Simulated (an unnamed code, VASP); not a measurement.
## Two plane-wave programs on SbPt

```
CELL_PARAMETERS angstrom
4.17712 0.00000 0.00000
-2.08856 3.61749 0.00000
0.00000 0.00000 5.53298
ATOMIC_POSITIONS crystal
Sb 0.33333 0.66667 0.25000
Sb 0.66667 0.33333 0.75000
Pt 0.00000 0.00000 0.00000
Pt 0.00000 0.00000 0.50000
```

Alike in both runs: functional r2SCAN; k mesh 9 × 9 × 6; occupations fermi-dirac, width 0.1 eV; no spin polarisation.

The unnamed code relaxed the structure, and its values are those at the end. VASP's run is a single point on that final structure, the one shown.

|  | VASP | unnamed code |
| --- | --- | --- |
| version | VASP 6.6.1 | unnamed code |
| potentials or method | VASP PAW PBE potentials, release 64 (Sb, Pt), cutoff 520 eV | PAW plane waves |
| valence electrons in the cell | 30 | 66 |

VASP gave:

```
pressure (GPa) : -0.1
```

Estimate the unnamed code's values.

pressure (GPa): 0.0.

VASP's potentials were made for PBE, not for r2SCAN. The functional is the same, so the differences come from potentials, cutoffs and numerics. VASP's potentials hold 30 valence electrons a cell and the unnamed code's 66, so a difference there can come from the potentials and not from the codes. The unnamed code's warnings: stress scf threshold loose.

Neither program's run includes spin-orbit coupling.

How long it took:

- unnamed code: 8.4 s of wall time on 2 threads of an AMD EPYC 9R45 (Zen 5), started by `dft run input.yaml --threads 2 --pin off --max-ram 5632MiB --backend cpu --events-out ev --progress --plain --runs-dir out`.

Each run was timed once on a host shared with other jobs, which can slow it. The unnamed code's time covers its whole relaxation. The unnamed code was a development build.
